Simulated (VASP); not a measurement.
Here is a VASP 6.6.1 calculation.

Contents of INCAR:

```
SYSTEM = GaSb
ALGO = Normal
EDIFF = 1E-6
ENCUT = 500
GGA = PS
GGA_COMPAT = .FALSE.
ISIF = 2
ISMEAR = 0
LASPH = .TRUE.
LCHARG = .TRUE.
LELF = .TRUE.
LREAL = .FALSE.
LVHAR = .TRUE.
LWAVE = .FALSE.
NBANDS = 16
NELM = 120
PREC = Accurate
SIGMA = 0.01
```

The input KPOINTS:

```
k-points
0
G
  12 12 12
  0 0 0
```

File POSCAR:

```
GaSb
1.0
    0.0453594135      3.0551947970      3.0551947970
    3.0551947970      0.0453594135      3.0551947970
    3.0551947970      3.0551947970      0.0453594135
Ga Sb
1 1
Direct
    0.0010985618      0.0010985618      0.0010985618
    0.2489014382      0.2489014382      0.2489014382
```

Potentials or basis: VASP PAW PBE potentials, release 64 (Ga_d, Sb).

Run with:

```console
$ cat potpaw_PBE.64/Ga_d/POTCAR potpaw_PBE.64/Sb/POTCAR > POTCAR
$ mpirun -np 1 vasp_std > vasp.out
```

Question: What does it give for the band gap on the k mesh?

Answer: 0.11 eV, direct.

Question: Estimate the pressure.

Answer: 1.3 GPa.

Forces in eV/Å, atoms in the order of the input:
```
Ga   0.001  0.001  0.001
Sb  -0.001 -0.001 -0.001
```

Caveat: the PAW data sets were made with another functional, which shifts forces and pressure a little; spin-orbit coupling is left out, which moves the levels of the heavy elements. A k mesh can miss the band edges.

Timing: the PBEsol single point behind this (2 atoms in its input) took 2.6 min on one MPI rank of Intel Xeon 8259CL. The host was shared, so the time is rough.
